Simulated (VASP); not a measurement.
A run of VASP 6.6.1 is set up as follows.

File INCAR:

```
SYSTEM = Sb
PREC = Accurate
ENCUT = 520
EDIFF = 1E-7
ISMEAR = 0
SIGMA = 0.15
LREAL = .FALSE.
LASPH = .TRUE.
NELM = 60
ALGO = Normal
ISIF = 2
LWAVE = .FALSE.
LCHARG = .TRUE.
GGA = PE
IVDW = 12
LELF = .TRUE.
LVHAR = .TRUE.
NBANDS = 12
```

Contents of KPOINTS:

```
regular mesh
0
G
  18 18 10
  0 0 0
```

Contents of POSCAR:

```
Sb
1.0
    3.3690001795      0.0000000000      0.0000000000
   -1.6845000898      2.9176397408      0.0000000000
    0.0000000000      0.0000000000      5.2500500000
Sb
2
Direct
    0.3333333333      0.6666666667      0.2500000000
    0.6666666667      0.3333333333      0.7500000000
```

Potentials or basis: VASP PAW PBE potentials, release 64 (Sb).

Run with:

```sh
$ cat potpaw_PBE.64/Sb/POTCAR > POTCAR
$ mpirun -np 1 vasp_std > vasp.out
```

Estimate the band gap on the k mesh.

zero (bands 5 and 6 overlap by 7.56 eV).

What does it give for the pressure?

0.8 GPa.

Estimate the dispersion energy per atom.

-0.547 eV.

Stress tensor (GPa, compression positive):
```
0.33 0.00 0.00
0.00 0.33 0.00
0.00 0.00 1.64
```

Caveat: the cell differs from its parent crystal (strain +0.000 along x and y, -0.015 along z); spin-orbit coupling is left out, which moves the levels of the heavy elements.

Run time: the PBE+D3(BJ) single point behind this (2 atoms in its input) took 1.7 min of wall time on one MPI rank of AMD EPYC 7R13 (Zen 3). The host was shared with other jobs.
